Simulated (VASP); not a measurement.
# Sn (Immm) in VASP: single point with r2SCAN

Aim: the single point of Sn with r2SCAN.

All numbers are computed with VASP 6.6.1; they aren't measurements. Logs are shortened: lines on timing, memory, paths and dates and some standing lists are left out, and cuts for length are marked.

### Step 1. The cell of the first run

The typed cell holds 1 atom: a = 3.315 Å, b = 3.315 Å, c = 3.315 Å, α = 115.58°, β = 115.56°, γ = 97.86°.

### Step 2. Single point, r2SCAN

The input, POSCAR:

```
Sn
1.0
   -1.7670298812      1.7675719075      2.1781824903
    1.7670298812     -1.7675719075      2.1781824903
    1.7670298812      1.7675719075     -2.1781824903
Sn
1
Direct
    0.0000000000      0.0000000000      0.0000000000
```

The input, INCAR.step1:

```
SYSTEM = Sn
PREC = Accurate
ENCUT = 520
ISMEAR = 0
SIGMA = 0.1
LREAL = .FALSE.
LASPH = .TRUE.
NELM = 80
NBANDS = 13
GGA = PE
ALGO = Normal
EDIFF = 1E-4
LWAVE = .TRUE.
LCHARG = .FALSE.
```

The input, INCAR.step2:

```
SYSTEM = Sn
PREC = Accurate
ENCUT = 520
EDIFF = 1E-6
ISMEAR = 0
SIGMA = 0.1
LREAL = .FALSE.
LASPH = .TRUE.
NELM = 80
ALGO = Normal
ISIF = 2
LWAVE = .FALSE.
LCHARG = .TRUE.
METAGGA = R2SCAN
LMIXTAU = .TRUE.
LELF = .TRUE.
LVHAR = .TRUE.
NBANDS = 13
ISTART = 1
```

The input, KPOINTS:

```
Automatic mesh
0
G
  16 16 16
  0 0 0
```

Potentials or basis: VASP PAW PBE potentials, release 64 (Sn_d).

On the command line:

```sh
cat potpaw_PBE.64/Sn_d/POTCAR > POTCAR
cp INCAR.step1 INCAR
mpirun -np 1 vasp_std > vasp.out
cp INCAR.step2 INCAR
mpirun -np 1 vasp_std > vasp.out
```

OUTCAR:

```text
SYSTEM = Sn
   PREC = Accurate
   ENCUT = 520
   EDIFF = 1E-6
   ISMEAR = 0
   LREAL = .FALSE.
   LASPH = .TRUE.
   NELM = 80
   ISIF = 2
   METAGGA = R2SCAN
   ISTART = 1

 ion  position               nearest neighbor table
   1  0.000  0.000  0.000-

  LATTYP: Found a body centered orthorhombic cell.
 ALAT       =     3.5340597624
 B/A-ratio  =     1.0003067443
 C/A-ratio  =     1.2326800545

  Lattice vectors:

 A1 = (  -1.7670298812,   1.7675719075,   2.1781824903)
 A2 = (   1.7670298812,  -1.7675719075,   2.1781824903)
 A3 = (   1.7670298812,   1.7675719075,  -2.1781824903)

Analysis of symmetry for initial positions (statically):
=====================================================================
 Subroutine PRICEL returns:
 Original cell was already a primitive cell.

 Routine SETGRP: Setting up the symmetry group for a
 body centered orthorhombic supercell.

 Subroutine GETGRP returns: Found  8 space group operations
 (whereof  8 operations were pure point group operations)
 out of a pool of  8 trial point group operations.

The static configuration has the point symmetry D_2h.

Analysis of symmetry for dynamics (positions and initial velocities):
=====================================================================
 Subroutine PRICEL returns:
 Original cell was already a primitive cell.

 Routine SETGRP: Setting up the symmetry group for a
 body centered orthorhombic supercell.

 Subroutine GETGRP returns: Found  8 space group operations
 (whereof  8 operations were pure point group operations)
 out of a pool of  8 trial point group operations.

The dynamic configuration has the point symmetry D_2h.

 Subroutine INISYM returns: Found  8 space group operations
 (whereof  8 operations are pure point group operations),
 and found     1 'primitive' translations

----------------------------------------------------------------------------------------

                                     Primitive cell

  volume of cell :      27.2129

  direct lattice vectors                    reciprocal lattice vectors
    -1.767029881  1.767571908  2.178182490     0.000000000  0.282873923  0.229549178
     1.767029881 -1.767571908  2.178182490     0.282960693  0.000000000  0.229549178
     1.767029881  1.767571908 -2.178182490     0.282960693  0.282873923  0.000000000

  length of vectors
     3.315295463  3.315295463  3.315295463     0.364294498  0.364361879  0.400105499

  position of ions in fractional coordinates (direct lattice)
     0.000000000  0.000000000  0.000000000

  ion indices of the primitive-cell ions
   primitive index   ion index
                 1           1

----------------------------------------------------------------------------------------

 KPOINTS: Automatic mesh

Automatic generation of k-mesh.
 Grid dimensions read from file:
 generate k-points for:   16   16   16

 Generating k-lattice:

  Cartesian coordinates                     Fractional coordinates (reciprocal lattice)
     0.000000000  0.017679620  0.014346824     0.062500000  0.000000000  0.000000000
     0.017685043  0.000000000  0.014346824    -0.000000000  0.062500000  0.000000000
     0.017685043  0.017679620  0.000000000    -0.000000000  0.000000000  0.062500000

  Length of vectors
     0.022768406  0.022772617  0.025006594

  Shift w.r.t. Gamma in fractional coordinates (k-lattice)
     0.000000000  0.000000000  0.000000000

 Subroutine IBZKPT returns following result:
 ===========================================

 Found    621 irreducible k-points:

 Following reciprocal coordinates:
            Coordinates               Weight
  0.000000  0.000000  0.000000      1.000000
  0.062500  0.000000  0.000000      4.000000
  0.125000  0.000000  0.000000      4.000000
  0.187500  0.000000 -0.000000      4.000000
  0.250000  0.000000  0.000000      4.000000
  0.312500  0.000000 -0.000000      4.000000
[... 16 lines left out ...]
 -0.187500  0.062500 -0.000000      8.000000
 -0.125000  0.062500  0.000000      8.000000
 [... further k-points ...]
   k-points           NKPTS =    621   k-points in BZ     NKDIM =    621   number of bands    NBANDS=     13
   number of dos      NEDOS =    301   number of ions     NIONS =      1
   total plane-waves  NPLWV =  21952
   dimension x,y,z NGX =    28 NGY =   28 NGZ =   28
   dimension x,y,z NGXF=    56 NGYF=   56 NGZF=   56
   ions per type =               1
   NGX,Y,Z   is equivalent  to a cutoff of  14.04, 14.04, 14.04 a.u.
   NGXF,Y,Z  is equivalent  to a cutoff of  28.08, 28.08, 28.08 a.u.
 SYSTEM =  Sn
   PREC   = accura    normal or accurate (medium, high low for compatibility)
   ISTART =      1    job   : 0-new  1-cont  2-samecut
   ICHARG =      0    charge: 1-file 2-atom 10-const
   ISPIN  =      1    spin polarized calculation?
   LNONCOLLINEAR =      F non collinear calculations
   LSORBIT =      F    spin-orbit coupling
   LASPH  =      T    aspherical Exc in radial PAW
   ENCUT  =  520.0 eV  38.22 Ry    6.18 a.u.   6.16  6.16  6.16*2*pi/ulx,y,z
   NELM   =     80;   NELMIN=  2; NELMDL=  0     # of ELM steps
   EDIFF  = 0.1E-05   stopping-criterion for ELM
   LREAL  =      F    real-space projection
   EDIFFG = 0.1E-04   stopping-criterion for IOM
   NSW    =      0    number of steps for IOM
   IBRION =     -1    ionic relax: 0-MD 1-quasi-New 2-CG
   NFREE  =      0    steps in history (QN), initial steepest desc. (CG)
   ISIF   =      2    stress and relaxation
   ISYM   =      2    0-nonsym 1-usesym 2-fastsym
   POTIM  = 0.5000    time-step for ionic-motion
   TEBEG  =    0.0;   TEEND  =   0.0 temperature during run
   PSTRESS=    0.0 pullay stress
   NELECT =      14.0000    total number of electrons
   NUPDOWN=      -1.0000    fix difference up-down
   EMIN   =  10.00;   EMAX   =-10.00  energy-range for DOS
   EFERMI =   0.00;   METHOD = LEGACY
   ISMEAR =     0;   SIGMA  =   0.10  broadening in eV -4-tet -1-fermi 0-gaus
   EFERMI_NEDOS =   21; number of points for ismear=-14 and -15
   IALGO  =     38    algorithm
   IMIX   =      4    mixing-type and parameters
     AMIX     =   0.40;   BMIX     =  1.00
     AMIX_MAG =   1.60;   BMIX_MAG =  1.00
  volume/ion in A,a.u.               =      27.21       183.64
  Fermi-wavevector in a.u.,A,eV,Ry     =   1.311774  2.478894 23.412247  1.720752
  Thomas-Fermi vector in A             =   2.442212
   LORBIT       =      0    0 simple, 1 ext, 2 COOP (PROOUT), +10 PAW based schemes
   METAGGA = R2SCAN    functional components
   LHFCALC =     F    Hartree Fock is set to
   AEXX    =    0.0000 exact exchange contribution
   IVDW    =     0    specifies the selected vdW correction
   LEPSILON=     F    determine dielectric tensor
   LRPA    =     F    only Hartree local field effects (RPA)
 non-spin polarized calculation
 Gauss-broadening in eV      SIGMA  =   0.10
  energy-cutoff  :      520.00
  volume of cell :       27.21
 maximum number of plane-waves:       756
 NGX is ok and might be reduce to    28

 number of electron      14.0000006 magnetization

 Free energy of the ion-electron system (eV)
  ---------------------------------------------------
  ext. energy  EPLUGINS =         0.00000000
  ---------------------------------------------------
  free energy    TOTEN  =       -24.50924253 eV

  energy without entropy =      -24.50679739  energy(sigma->0) =      -24.50801996

 E-fermi :   8.0330     XC(G=0): -11.2654

 val. band max:        8.0245595192   @ k =  -0.4375   0.4375   0.1875
 cond. band min:       8.0388122480   @ k =  -0.3750   0.1875  -0.0000
 fundamental gap:      0.0142527288
 Fermi energy:         8.0329761621

 k-point     1 :       0.0000    0.0000    0.0000
  band No.  band energies     occupation
      1     -14.2284      2.00000
      2     -14.2282      2.00000
      3     -14.1755      2.00000
      4     -14.1486      2.00000
      5     -14.0759      2.00000
      6      -3.6391      2.00000
      7      16.0776      0.00000
      8      16.3950      0.00000
      9      16.4010      0.00000
     10      19.5677      0.00000
     11      20.3895      0.00000
     12      20.3971      0.00000
     13      21.1735      0.00000

 k-point     2 :       0.0625    0.0000    0.0000
  band No.  band energies     occupation
      1     -14.2258      2.00000
      2     -14.2244      2.00000
      3     -14.1738      2.00000
      4     -14.1481      2.00000
      5     -14.0773      2.00000
      6      -3.5532      2.00000
      7      15.3059      0.00000
      8      16.1498      0.00000
      9      16.1507      0.00000
     10      19.0310      0.00000
     11      20.6611      0.00000
     12      20.9412      0.00000
     13      21.9643      0.00000

 k-point     3 :       0.1250    0.0000    0.0000
  band No.  band energies     occupation
      1     -14.2189      2.00000
      2     -14.2176      2.00000
      3     -14.1649      2.00000
      4     -14.1470      2.00000
      5     -14.0808      2.00000
      6      -3.2954      2.00000
      7      13.3880      0.00000
      8      15.5756      0.00000
      9      15.9282      0.00000
     10      18.7020      0.00000
     11      20.7463      0.00000
     12      21.2616      0.00000
     13      21.7382      0.00000

 k-point     4 :       0.1875    0.0000   -0.0000
  band No.  band energies     occupation
      1     -14.2166      2.00000
      2     -14.2110      2.00000
      3     -14.1454      2.00000
      4     -14.1423      2.00000
      5     -14.0842      2.00000
      6      -2.8651      2.00000
      7      11.2750      0.00000
      8      14.9139      0.00000
      9      15.6547      0.00000
     10      18.5343      0.00000
     11      20.0617      0.00000
     12      20.6118      0.00000
     13      22.3196      0.00000

 k-point     5 :       0.2500    0.0000    0.0000
  band No.  band energies     occupation
      1     -14.2213      2.00000
      2     -14.2053      2.00000
      3     -14.1444      2.00000
      4     -14.1094      2.00000
      5     -14.0839      2.00000
      6      -2.2630      2.00000
      7       9.2102      0.00000
      8      14.2887      0.00000
      9      15.3751      0.00000
     10      18.4226      0.00000
     11      19.3661      0.00000
     12      20.0032      0.00000
     13      23.1928      0.00000
[... 257 lines left out ...]
 k-point    22 :      -0.2500    0.0625    0.0000
  band No.  band energies     occupation
      1     -14.2233      2.00000
      2     -14.2046      2.00000
      3     -14.1394      2.00000
      4     -14.1273      2.00000
      5     -14.0795      2.00000
      6      -2.4494      2.00000
      7      10.0605      0.00000
      8      14.2163      0.00000
      9      15.0064      0.00000
     10      18.3346      0.00000
     11      19.2015      0.00000
     12      20.6847      0.00000
     13      22.5714      0.00000

 k-point    23 :      -0.1875    0.0625   -0.0000
  band No.  band energies     occupation
      1     -14.2266      2.00000
      2     -14.2049      2.00000
      3     -14.1558      2.00000
      4     -14.1395      2.00000
      5     -14.0803      2.00000
      6      -2.9836      2.00000
      7      12.1375      0.00000
      8      14.8187      0.00000
      9      15.3995      0.00000
     10      18.5277      0.00000
     11      19.5557      0.00000
     12      21.3424      0.00000
     13      21.7080      0.00000

 k-point    24 :      -0.1250    0.0625    0.0000
  band No.  band energies     occupation
      1     -14.2311      2.00000
      2     -14.2096      2.00000
      3     -14.1721      2.00000
      4     -14.1420      2.00000
      5     -14.0782      2.00000
      6      -3.3456      2.00000
      7      14.1731      0.00000
      8      15.3755      0.00000
      9      15.7837      0.00000
     10      18.4921      0.00000
     11      20.1992      0.00000
     12      21.2303      0.00000
     13      21.8582      0.00000

 [... further k-points ...]

------------------------ aborting loop because EDIFF is reached ----------------------------------------

  FORCE on cell =-STRESS in cart. coord.  units (eV):
  Direction    XX          YY          ZZ          XY          YZ          ZX
  --------------------------------------------------------------------------------------
  -------------------------------------------------------------------------------------
  Total       -0.0013151     -0.0036372     -0.0035183      0.0000000      0.0000000      0.0000000
  in kB       -0.0774282     -0.2141448     -0.2071412      0.0000000      0.0000000      0.0000000
  external PRESSURE =      -0.1662381 kB  Pullay stress =       0.0000000 kB

 VOLUME and BASIS-vectors are now :
 -----------------------------------------------------------------------------
  energy-cutoff  :      520.00
  volume of cell :       27.21
      direct lattice vectors                 reciprocal lattice vectors
    -1.767029881  1.767571908  2.178182490     0.000000000  0.282873923  0.229549178
     1.767029881 -1.767571908  2.178182490     0.282960693  0.000000000  0.229549178
     1.767029881  1.767571908 -2.178182490     0.282960693  0.282873923  0.000000000

 POSITION                                       TOTAL-FORCE (eV/Angst)
 -----------------------------------------------------------------------------------
      0.00000      0.00000      0.00000         0.000000      0.000000     -0.000000
 -----------------------------------------------------------------------------------
    total drift:                               -0.000000     -0.000000     -0.000000

  FREE ENERGIE OF THE ION-ELECTRON SYSTEM (eV)
  ---------------------------------------------------
  free  energy   TOTEN  =       -24.5092425322 eV

  energy  without entropy=      -24.5067973903  energy(sigma->0) =      -24.50801996
```

It took 14 min on 1 thread of Intel Xeon (Emerald Rapids), shared host; peak memory 0.33 GiB.

Results:

| Property | Result |
| --- | --- |
| Free energy | -24.5092 eV |
| Pressure | 0.0 GPa |
| Band gap on the k mesh | zero (bands 7 and 8 overlap by 10.38 eV) |

Levels at points of the mesh, in eV from the Fermi level:
```
           k point  band 3  band 4  band 5  band 6  band 7  band 8  band 9  band 10  band 11  band 12
(0.00, 0.00, 0.00)  -22.21  -22.18  -22.11  -11.67    8.04    8.36    8.37    11.53    12.36    12.36
(0.50, 0.00, 0.00)  -22.18  -22.09  -22.05   -6.98   -4.84    5.00    6.75     9.83    10.05    11.81
(0.00, 0.50, 0.00)  -22.18  -22.09  -22.05   -6.98   -4.84    4.99    6.75     9.83    10.05    11.82
(0.50, 0.50, 0.00)  -22.09  -22.08  -22.02   -5.65   -4.26    2.47    3.49     6.71     6.84    19.87
(0.50, 0.50, 0.50)  -22.08  -22.04  -22.04   -3.51   -2.90    0.98    0.99     4.72     5.16    19.87
```

Caveat: the PAW data sets were made with another functional, which shifts forces and pressure a little; spin-orbit coupling is left out, which moves the levels of the heavy elements.
